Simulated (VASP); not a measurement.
A run of VASP 6.6.1 is set up as follows.

The input POSCAR:

```
Yb
1.0
   -2.0386685962      2.0386685962      2.0386685962
    2.0386685962     -2.0386685962      2.0386685962
    2.0386685962      2.0386685962     -2.0386685962
Yb
1
Direct
    0.0000000000      0.0000000000      0.0000000000
```

The input INCAR.step1:

```
PREC = Accurate ; ENCUT = 520
ISMEAR = -1 ; SIGMA = 0.1
LREAL = F ; LASPH = T
NELM = 100 ; NBANDS = 18
GGA = PE ; ALGO = Normal
EDIFF = 1E-4 ; LWAVE = T
LCHARG = F
```

The input INCAR.step2:

```
PREC = Accurate ; ENCUT = 520
EDIFF = 1E-6 ; ISMEAR = -1
SIGMA = 0.1 ; LREAL = F
LASPH = T ; NELM = 100
ALGO = Normal ; ISIF = 2
LWAVE = F ; LCHARG = T
METAGGA = R2SCAN ; LMIXTAU = T
LELF = T ; LVHAR = T
NBANDS = 18 ; ISTART = 1
```

The input KPOINTS:

```
Automatic mesh
0
Gamma
  18 18 18
```

Potentials or basis: VASP PAW PBE potentials, release 64 (Yb).

The run is started by

```bash
$ cat potpaw_PBE.64/Yb/POTCAR > POTCAR
$ cp INCAR.step1 INCAR
$ mpirun -np 1 vasp_std > vasp.out
$ cp INCAR.step2 INCAR
$ mpirun -np 1 vasp_std > vasp.out
```

Q: What does it give for the pressure?

A: 0.3 GPa.

Q: Estimate the band gap on the k mesh.

A: Zero (bands 12 and 13 overlap by 0.76 eV).

Caveat: the PAW data sets were made with another functional, which shifts forces and pressure a little; spin-orbit coupling is left out, which moves the levels of the heavy elements. Spin polarisation is off, so any magnetic state and its effect on volume and gap are missing.

Time and hardware: the r2SCAN single point behind this needed 6.5 min of wall time on one MPI rank of Intel Xeon 6975P-C (Granite Rapids). The host was shared with other jobs.
